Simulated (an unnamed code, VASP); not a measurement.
## HfTe5Mo: VASP beside the unnamed code

The input INCAR:

```
SYSTEM = HfTe5Mo
  ALGO = Normal
  EDIFF = 1E-6
  ENCUT = 500
  GGA = PE
  GGA_COMPAT = .False.
  ISIF = 2
  ISMEAR = 0
  LASPH = .True.
  LCHARG = .False.
  LREAL = .False.
  LWAVE = .False.
  NBANDS = 36
  NELM = 120
  PREC = Accurate
  SIGMA = 0.1
```

Contents of KPOINTS:

```
k-points
0
Gamma
  4 4 2
  0 0 0
```

POSCAR

```
HfTe5Mo
1.0
    4.5980162406      0.0000000000      0.0000000000
    0.0000000000      4.5980162406      0.0000000000
    0.0000000000      0.0000000000      8.3652402557
Hf Te Mo
1 5 1
Direct
    0.5000000000      0.5000000000      0.0000000000
    0.0000000000      0.0000000000      0.0000000000
    0.0000000000      0.5000000000      0.3025440307
    0.5000000000      0.0000000000      0.3025440307
    0.0000000000      0.5000000000      0.6974559693
    0.5000000000      0.0000000000      0.6974559693
    0.0000000000      0.0000000000      0.5000000000
```

Input for the unnamed code:

```yaml
crystal:
  lattice:
    - [4.5980162406, 0.0, 0.0]
    - [0.0, 4.5980162406, 0.0]
    - [0.0, 0.0, 8.3652402557]
  atoms:
    - { symbol: Hf, position: [0.5, 0.5, 0.0] }
    - { symbol: Te, position: [0.0, 0.0, 0.0] }
    - { symbol: Te, position: [0.0, 0.5, 0.3025440307] }
    - { symbol: Te, position: [0.5, 0.0, 0.3025440307] }
    - { symbol: Te, position: [0.0, 0.5, 0.6974559693] }
    - { symbol: Te, position: [0.5, 0.0, 0.6974559693] }
    - { symbol: Mo, position: [0.0, 0.0, 0.5] }
basis:
  ecutwfc: 420
kpoints:
  mp_grid: { grid: [4, 4, 2] }
hamiltonian:
  xc: pbe
scf:
  occupations: { method: gaussian, width: 0.1 }
  lower_state_search: "off"
output:
  forces: true
  stress: true
  eigenvalues: true
```

Change from the starting cell: species swapped into the TlAsPd5 type (P4/mmm, No. 123).

Alike in both runs: task single point; functional PBE; k mesh 4 × 4 × 2; occupations gaussian, width 0.1 eV; no spin polarisation.

|  | VASP | unnamed code |
| --- | --- | --- |
| version | VASP 6.6.1 | unnamed code |
| potentials or method | VASP PAW PBE potentials, release 64 (Hf_pv, Te, Mo_sv) | scalar-relativistic, plane waves, PAW |
| plane-wave cutoff (eV) | 500 | 420 |
| valence electrons in the cell | 54 | 120 |

The unnamed code gave:

| Property | Result |
| --- | --- |
| gap on the k mesh at the Fermi level (eV) | none |
| pressure (GPa) | 0.2 |
| traceless stress, the component that is largest in VASP (GPa) | 0.37 |
| rms of the force components (eV/Å) | 0.008 |

**Question.** Which values does VASP return?

**Answer.** gap on the k mesh at the Fermi level (eV): none; pressure (GPa): 0.1; traceless stress, the component that is largest in VASP (GPa): 0.39; rms of the force components (eV/Å): 0.002.

Atom by atom the forces differ by 0.007 eV/Å (rms over components). A gap of «none» marks a metal or a gap that the smearing closes. VASP's potentials hold 54 valence electrons a cell and the unnamed code's 120, so a difference there can come from the potentials and not from the codes.

The k mesh is coarse, so the values compare programs but aren't converged. Spin-orbit coupling is off throughout.

Run times:

|  | VASP | unnamed code |
| --- | --- | --- |
| wall time | not given | 10 s |
| run on | 1 core | 1 thread |
| processor | AMD EPYC 7R43 (Zen 3) | Intel Xeon Platinum 8259CL (Skylake/Cascade Lake) |
| launch command | `mpirun -np 1 vasp_std > vasp.out` | `dft run input.yaml --threads 1 --pin off --max-ram 2560MiB --backend cpu --events-out ev --progress --plain --runs-dir out` |

Each time is that of a single run on a host shared with other jobs, which can slow it. A time includes anything else that the run computed. The unnamed code was a development build. These times show the scale of the cost.
